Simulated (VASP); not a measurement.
SnO: single point with PBEsol

The system is SnO.

```xyz
4
Lattice="3.7435 0.0000 0.0000 0.0000 3.7435 0.0000 0.0000 0.0000 4.4368" Properties=species:S:1:pos:R:3 pbc="T T T"
Sn    1.8717    0.0000    3.2816
Sn    0.0000    1.8717    1.1552
O     0.0000    0.0000    0.0000
O     1.8717    1.8717    0.0000
```

```json
{
  "Program": "VASP 6.6.1",
  "Task": "single point",
  "Functional": "PBEsol",
  "Potentials or basis": "VASP PAW PBE potentials, release 64 (Sn_d, O_h)",
  "Cutoff": "1340 eV",
  "k mesh": "7 × 7 × 6",
  "Occupations": "fermi-dirac, width 0.05 eV",
  "Spin": "no spin polarisation"
}
```

* Pressure: 5.2 GPa
* Largest force: 0.084 eV/Å
* Band gap on the k mesh: zero (bands 20 and 21 overlap by 0.42 eV)

Forces on the atoms (eV/Å):
```
Sn   0.000  0.000 -0.084
Sn   0.000  0.000  0.084
O    0.000  0.000  0.000
O    0.000  0.000  0.000
```

Levels at points of the mesh, in eV from the Fermi level:
```
           k point  band 18  band 19  band 20  band 21  band 22  band 23
(0.00, 0.00, 0.00)    -3.37    -3.37     0.03     2.61     4.20     4.20
(0.00, 0.00, 0.50)    -3.39    -2.33    -2.31     1.69     2.22     2.22
```

It took 5.2 min on 1 thread of Intel(R) Xeon(R) Platinum 8375C CPU @ 2.90GHz (Ice Lake), with other jobs on the host, peak memory 0.49 GiB.

Caveat: the cell stands under pressure; semilocal functionals underestimate gaps, and a narrow one can read as zero; the PAW data sets were made with another functional, which shifts forces and pressure a little; spin-orbit coupling is left out, which moves the levels of the heavy elements.
